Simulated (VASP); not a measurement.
# ZrC (P6_3/mmc) in VASP: single point with PBEsol+U

Aim: the single point of ZrC with PBEsol+U.

Everything below comes from runs of VASP 6.6.1. Logs are shortened: lines on timing, memory, paths and dates and some standing lists are left out, and cuts for length are marked.

## (1) The cell of the first run

Symmetry: P6_3/mmc, No. 194, hexagonal system. The conventional cell has a = 3.391 Å, b = 3.391 Å, c = 5.290 Å, α = 90.00°, β = 90.00°, γ = 120.00°. Zr (site symmetry -6m2) has 6 C at 2.36 Å within 3.1 Å. Within 3.1 Å of C (site symmetry -3m) lie 6 Zr at 2.36 Å and 2 C at 2.65 Å.

## (2) Single point, PBEsol+U

INCAR

```
SYSTEM = ZrC
ALGO = Normal
EDIFF = 1E-6
ENCUT = 1300
GGA = PS
GGA_COMPAT = .False.
ISIF = 2
ISMEAR = -1
LASPH = .True.
LCHARG = .True.
LDAU = .True.
LDAUJ = 0 0
LDAUL = 2 -1
LDAUPRINT = 1
LDAUTYPE = 2
LDAUU = 2 0
LELF = .True.
LMAXMIX = 4
LREAL = .False.
LVHAR = .True.
LWAVE = .False.
NBANDS = 24
NELM = 200
PREC = Accurate
SIGMA = 0.05
```

KPOINTS

```
k-points
0
Gamma
  9 9 5
  0 0 0
```

POSCAR

```
ZrC
1.0
    3.3914762718      0.0000000000      0.0000000000
   -1.6957381359      2.9371046077      0.0000000000
    0.0000000000      0.0000000000      5.2900530000
Zr C
2 2
Direct
    0.6666666667      0.3333333333      0.7500000000
    0.3333333333      0.6666666667      0.2500000000
    0.0000000000      0.0000000000      0.5000000000
    0.0000000000      0.0000000000      0.0000000000
```

Potentials or basis: VASP PAW PBE potentials, release 64 (Zr_sv, C_h).

Started as:

```
$ cat potpaw_PBE.64/Zr_sv/POTCAR potpaw_PBE.64/C_h/POTCAR > POTCAR
$ mpirun -np 1 vasp_std > vasp.out
```

OUTCAR:

```text
SYSTEM = ZrC
   EDIFF = 1E-6
   ENCUT = 1300
   GGA = PS
   ISIF = 2
   ISMEAR = -1
   LASPH = .True.
   LREAL = .False.
   NELM = 200
   PREC = Accurate

 ion  position               nearest neighbor table
   1  0.667  0.333  0.750-   3 2.36   4 2.36   3 2.36   4 2.36   3 2.36   4 2.36   2 3.29   2 3.29
                             2 3.29   2 3.29   2 3.29   2 3.29
   2  0.333  0.667  0.250-   3 2.36   4 2.36   3 2.36   4 2.36   3 2.36   4 2.36   1 3.29   1 3.29
                             1 3.29   1 3.29   1 3.29   1 3.29
   3  0.000  0.000  0.500-   1 2.36   2 2.36   2 2.36   1 2.36   1 2.36   2 2.36
   4  0.000  0.000  0.000-   1 2.36   2 2.36   2 2.36   1 2.36   1 2.36   2 2.36

  LATTYP: Found a hexagonal cell.
 ALAT       =     3.3914762718
 C/A-ratio  =     1.5598083478

  Lattice vectors:

 A1 = (   3.3914762718,   0.0000000000,   0.0000000000)
 A2 = (  -1.6957381359,   2.9371046077,   0.0000000000)
 A3 = (   0.0000000000,   0.0000000000,   5.2900530000)

Analysis of symmetry for initial positions (statically):
=====================================================================
 Subroutine PRICEL returns:
 Original cell was already a primitive cell.

 Routine SETGRP: Setting up the symmetry group for a
 hexagonal supercell.

 Subroutine GETGRP returns: Found 24 space group operations
 (whereof 12 operations were pure point group operations)
 out of a pool of 24 trial point group operations.

The static configuration has the point symmetry D_3d.
 The point group associated with its full space group is D_6h.

Analysis of symmetry for dynamics (positions and initial velocities):
=====================================================================
 Subroutine PRICEL returns:
 Original cell was already a primitive cell.

 Routine SETGRP: Setting up the symmetry group for a
 hexagonal supercell.

 Subroutine GETGRP returns: Found 24 space group operations
 (whereof 12 operations were pure point group operations)
 out of a pool of 24 trial point group operations.

The dynamic configuration has the point symmetry D_3d.
 The point group associated with its full space group is D_6h.

 Subroutine INISYM returns: Found 24 space group operations
 (whereof 12 operations are pure point group operations),
 and found     1 'primitive' translations

----------------------------------------------------------------------------------------

                                     Primitive cell

  volume of cell :      52.6949

  direct lattice vectors                    reciprocal lattice vectors
     3.391476272  0.000000000  0.000000000     0.294856847  0.170235680  0.000000000
    -1.695738136  2.937104608  0.000000000     0.000000000  0.340471360  0.000000000
     0.000000000  0.000000000  5.290053000     0.000000000  0.000000000  0.189034023

  length of vectors
     3.391476272  3.391476272  5.290053000     0.340471360  0.340471360  0.189034023

  position of ions in fractional coordinates (direct lattice)
     0.666666667  0.333333333  0.750000000
     0.333333333  0.666666667  0.250000000
     0.000000000  0.000000000  0.500000000
     0.000000000  0.000000000  0.000000000

  ion indices of the primitive-cell ions
   primitive index   ion index
                 1           1
[... 98 lines left out ...]
  Thomas-Fermi vector in A             =   2.510662
   LORBIT       =      0    0 simple, 1 ext, 2 COOP (PROOUT), +10 PAW based schemes
 LDA+U is selected, type is set to LDAUTYPE =  2
   angular momentum for each species LDAUL =     2   -1
   U (eV)           for each species LDAUU =   2.0  0.0
   J (eV)           for each species LDAUJ =   0.0  0.0
   GGA     = PS    functional components
   LHFCALC =     F    Hartree Fock is set to
   AEXX    =    0.0000 exact exchange contribution
   IVDW    =     0    specifies the selected vdW correction
   LEPSILON=     F    determine dielectric tensor
   LRPA    =     F    only Hartree local field effects (RPA)
 non-spin polarized calculation
  energy-cutoff  :     1300.00
  volume of cell :       52.69
 maximum number of plane-waves:      5649
 NGX is ok and might be reduce to    40

atom =   1  type =  1  l = 2

 onsite density matrix

spin component  1

  0.1527  0.0000 -0.0000  0.0000 -0.0000
  0.0000  0.1860  0.0000  0.0000 -0.0000
 -0.0000  0.0000  0.1212  0.0000 -0.0000
  0.0000  0.0000  0.0000  0.1860  0.0000
 -0.0000 -0.0000 -0.0000  0.0000  0.1527

spin component  2

  0.1527  0.0000 -0.0000  0.0000 -0.0000
  0.0000  0.1860  0.0000  0.0000 -0.0000
 -0.0000  0.0000  0.1212  0.0000 -0.0000
  0.0000  0.0000  0.0000  0.1860  0.0000
 -0.0000 -0.0000 -0.0000  0.0000  0.1527

 occupancies and eigenvectors

  o =  0.1212  v =  0.0000  0.0000 -1.0000  0.0000 -0.0000  0.0000  0.0000  0.0000  0.0000  0.0000      0.0000  0.0000  0.0000  0.0000  0.0000  0.0000  0.0000  0.0000  0.0000  0.0000
  o =  0.1212  v =  0.0000  0.0000  0.0000  0.0000  0.0000  0.0000  0.0000 -1.0000  0.0000 -0.0000      0.0000  0.0000  0.0000  0.0000  0.0000  0.0000  0.0000  0.0000  0.0000  0.0000
  o =  0.1527  v =  1.0000  0.0000  0.0000  0.0000  0.0000  0.0000  0.0000  0.0000  0.0000  0.0000      0.0000  0.0000  0.0000  0.0000  0.0000  0.0000  0.0000  0.0000  0.0000  0.0000
  o =  0.1527  v =  0.0000  0.0000  0.0000  0.0000  0.0000  1.0000  0.0000  0.0000  0.0000  0.0000      0.0000  0.0000  0.0000  0.0000  0.0000  0.0000  0.0000  0.0000  0.0000  0.0000
  o =  0.1527  v =  0.0000  0.0000  0.0000  0.0000  0.0000  0.0000 -0.0000 -0.0000 -0.0000  1.0000      0.0000  0.0000  0.0000  0.0000  0.0000  0.0000  0.0000  0.0000  0.0000  0.0000
  o =  0.1527  v =  0.0000 -0.0000 -0.0000 -0.0000  1.0000  0.0000  0.0000  0.0000  0.0000  0.0000      0.0000  0.0000  0.0000  0.0000  0.0000  0.0000  0.0000  0.0000  0.0000  0.0000
  o =  0.1860  v =  0.0000 -1.0000 -0.0000 -0.0000 -0.0000  0.0000  0.0000  0.0000  0.0000  0.0000      0.0000  0.0000  0.0000  0.0000  0.0000  0.0000  0.0000  0.0000  0.0000  0.0000
  o =  0.1860  v =  0.0000  0.0000  0.0000  0.0000  0.0000  0.0000 -1.0000 -0.0000 -0.0000 -0.0000      0.0000  0.0000  0.0000  0.0000  0.0000  0.0000  0.0000  0.0000  0.0000  0.0000
  o =  0.1860  v =  0.0000  0.0000  0.0000  0.0000  0.0000  0.0000 -0.0000  0.0000  1.0000  0.0000      0.0000  0.0000  0.0000  0.0000  0.0000  0.0000  0.0000  0.0000  0.0000  0.0000
  o =  0.1860  v =  0.0000 -0.0000  0.0000  1.0000  0.0000  0.0000  0.0000  0.0000  0.0000  0.0000      0.0000  0.0000  0.0000  0.0000  0.0000  0.0000  0.0000  0.0000  0.0000  0.0000

atom =   2  type =  1  l = 2

 onsite density matrix

spin component  1

  0.1527 -0.0000 -0.0000  0.0000 -0.0000
 -0.0000  0.1860  0.0000  0.0000  0.0000
 -0.0000  0.0000  0.1212  0.0000 -0.0000
  0.0000  0.0000  0.0000  0.1860  0.0000
 -0.0000  0.0000 -0.0000  0.0000  0.1527

spin component  2

  0.1527 -0.0000 -0.0000  0.0000 -0.0000
 -0.0000  0.1860  0.0000  0.0000  0.0000
 -0.0000  0.0000  0.1212  0.0000 -0.0000
  0.0000  0.0000  0.0000  0.1860  0.0000
 -0.0000  0.0000 -0.0000  0.0000  0.1527

 occupancies and eigenvectors

  o =  0.1212  v =  0.0000  0.0000 -1.0000  0.0000 -0.0000  0.0000  0.0000  0.0000  0.0000  0.0000      0.0000  0.0000  0.0000  0.0000  0.0000  0.0000  0.0000  0.0000  0.0000  0.0000
  o =  0.1212  v =  0.0000  0.0000  0.0000  0.0000  0.0000  0.0000  0.0000 -1.0000  0.0000 -0.0000      0.0000  0.0000  0.0000  0.0000  0.0000  0.0000  0.0000  0.0000  0.0000  0.0000
  o =  0.1527  v =  1.0000  0.0000  0.0000  0.0000  0.0000  0.0000  0.0000  0.0000  0.0000  0.0000      0.0000  0.0000  0.0000  0.0000  0.0000  0.0000  0.0000  0.0000  0.0000  0.0000
  o =  0.1527  v =  0.0000  0.0000  0.0000  0.0000  0.0000  1.0000  0.0000  0.0000  0.0000  0.0000      0.0000  0.0000  0.0000  0.0000  0.0000  0.0000  0.0000  0.0000  0.0000  0.0000
  o =  0.1527  v =  0.0000  0.0000  0.0000  0.0000  0.0000  0.0000 -0.0000  0.0000 -0.0000 -1.0000      0.0000  0.0000  0.0000  0.0000  0.0000  0.0000  0.0000  0.0000  0.0000  0.0000
  o =  0.1527  v =  0.0000 -0.0000  0.0000 -0.0000 -1.0000  0.0000  0.0000  0.0000  0.0000  0.0000      0.0000  0.0000  0.0000  0.0000  0.0000  0.0000  0.0000  0.0000  0.0000  0.0000
  o =  0.1860  v =  0.0000  1.0000  0.0000  0.0000 -0.0000  0.0000  0.0000  0.0000  0.0000  0.0000      0.0000  0.0000  0.0000  0.0000  0.0000  0.0000  0.0000  0.0000  0.0000  0.0000
  o =  0.1860  v =  0.0000  0.0000  0.0000  0.0000  0.0000  0.0000  1.0000  0.0000  0.0000 -0.0000      0.0000  0.0000  0.0000  0.0000  0.0000  0.0000  0.0000  0.0000  0.0000  0.0000
  o =  0.1860  v =  0.0000  0.0000  0.0000  0.0000  0.0000  0.0000 -0.0000  0.0000  1.0000 -0.0000      0.0000  0.0000  0.0000  0.0000  0.0000  0.0000  0.0000  0.0000  0.0000  0.0000
  o =  0.1860  v =  0.0000 -0.0000  0.0000  1.0000 -0.0000  0.0000  0.0000  0.0000  0.0000  0.0000      0.0000  0.0000  0.0000  0.0000  0.0000  0.0000  0.0000  0.0000  0.0000  0.0000

 number of electron      32.0000000 magnetization

 Free energy of the ion-electron system (eV)
  ---------------------------------------------------
  ext. energy  EPLUGINS =         0.00000000
  ---------------------------------------------------
  free energy    TOTEN  =       -37.72721182 eV

  energy without entropy =      -37.72152049  energy(sigma->0) =      -37.72436615

 E-fermi :  10.1871     XC(G=0): -12.2410

 val. band max:       10.1340270279   @ k =   0.2222   0.2222   0.2000
 cond. band min:      10.2516592033   @ k =   0.1111   0.1111   0.2000
 fundamental gap:      0.1176321754
 Fermi energy:        10.1870794124

 k-point     1 :       0.0000    0.0000    0.0000
  band No.  band energies     occupation
      1     -38.5554      2.00000
      2     -38.4424      2.00000
      3     -17.1113      2.00000
      4     -16.4217      2.00000
      5     -16.4217      2.00000
      6     -16.3232      2.00000
[... 637 lines left out ...]
     23      17.4612      0.00000
     24      17.4613      0.00000

 [... further k-points ...]
[... 5 lines left out ...]
  --------------------------------------------------------------------------------------
  -------------------------------------------------------------------------------------
  Total       -1.0091174     -1.0091174     -0.0680982      0.0000000     -0.0000000     -0.0000000
  in kB      -30.6820280    -30.6820280     -2.0705141      0.0000000     -0.0000000     -0.0000000
  external PRESSURE =     -21.1448567 kB  Pullay stress =       0.0000000 kB

 VOLUME and BASIS-vectors are now :
 -----------------------------------------------------------------------------
  energy-cutoff  :     1300.00
  volume of cell :       52.69
      direct lattice vectors                 reciprocal lattice vectors
     3.391476272  0.000000000  0.000000000     0.294856847  0.170235680  0.000000000
    -1.695738136  2.937104608  0.000000000     0.000000000  0.340471360  0.000000000
     0.000000000  0.000000000  5.290053000     0.000000000  0.000000000  0.189034023

 POSITION                                       TOTAL-FORCE (eV/Angst)
 -----------------------------------------------------------------------------------
      1.69574      0.97903      3.96754         0.000000     -0.000000      0.000000
     -0.00000      1.95807      1.32251        -0.000000      0.000000      0.000000
      0.00000      0.00000      2.64503        -0.000000      0.000000      0.000000
      0.00000      0.00000      0.00000        -0.000000      0.000000      0.000000
 -----------------------------------------------------------------------------------
    total drift:                               -0.000000      0.000000     -0.000000

  FREE ENERGIE OF THE ION-ELECTRON SYSTEM (eV)
  ---------------------------------------------------
  free  energy   TOTEN  =       -37.7272118167 eV

  energy  without entropy=      -37.7215204926  energy(sigma->0) =      -37.72436615
```

It took 3.1 min on 1 thread of AMD EPYC 7R43 (Zen 3), shared host; peak memory 0.35 GiB.

What came out:

```
Free energy            : -37.7272 eV
Pressure               : -2.1 GPa
Band gap on the k mesh : zero (bands 16 and 17 overlap by 1.08 eV)
```

Levels at points of the mesh, in eV from the Fermi level:
```
           k point  band 12  band 13  band 14  band 15  band 16  band 17  band 18  band 19  band 20  band 21
(0.00, 0.00, 0.00)    -2.83    -2.83    -1.15    -1.15     1.03     1.34     1.34     1.71     1.71     2.22
```

Eigenvalues of the final occupation matrices:
| site | spin | trace | eigenvalues |
| --- | --- | --- | --- |
| site 1 d | 1 | 0.80 | 0.12 0.15 0.15 0.19 0.19 |
| site 1 d | 2 | 0.80 | 0.12 0.15 0.15 0.19 0.19 |
| site 2 d | 1 | 0.80 | 0.12 0.15 0.15 0.19 0.19 |
| site 2 d | 2 | 0.80 | 0.12 0.15 0.15 0.19 0.19 |

Caveat: the PAW data sets were made with another functional, which shifts forces and pressure a little; U without spin polarisation on a metal has little footing; the U is typed as a test and isn't derived for this compound.

The gap in the log of VASP goes by the Fermi energy; the results here count the filled bands.